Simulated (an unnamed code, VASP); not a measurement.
# One calculation of GaN, two programs

```
Ga N
1.0
     0.00000    2.24908    2.24908
     2.24908    0.00000    2.24908
     2.24908    2.24908    0.00000
Ga N
1 1
Direct
  0.00000 0.00000 0.00000
  0.25000 0.25000 0.25000
```

Alike in both runs: functional r2SCAN; k mesh 10 × 10 × 10; occupations gaussian, width 0.02 eV; no spin polarisation.

The unnamed code relaxed the structure, and its values are those at the end. VASP's run is a single point on that final structure, the one shown.

|  | VASP | unnamed code |
| --- | --- | --- |
| version | VASP 6.6.1 | unnamed code |
| potentials or method | VASP PAW PBE potentials, release 64 (Ga_d, N_h) | scalar-relativistic, plane waves, PAW |
| plane-wave cutoff (eV) | 1460 | 500 |
| valence electrons in the cell | 18 | 18 |

The unnamed code gave:

```
gap on the k mesh at the Fermi level (eV) : 2.17
least direct gap on the mesh (eV)         : 2.17
pressure (GPa)                            : 0.0
```

Task: Which values does VASP return?

Result: gap on the k mesh at the Fermi level (eV): 2.16; least direct gap on the mesh (eV): 2.16; pressure (GPa): 1.1.

VASP's potentials were made for PBE, not for r2SCAN.

Cost of the runs:

- unnamed code: 5.2 s of wall time on 2 threads of an Intel Xeon 6975P-C (Granite Rapids), started by `dft run input.yaml --threads 2 --pin off --max-ram 6144MiB --backend cpu --events-out ev --progress --plain --runs-dir out`.

Each run was timed once on a host shared with other jobs, which can slow it. The unnamed code's time covers its whole relaxation, of 4 steps. The unnamed code was a development build. These times show the scale of the cost.
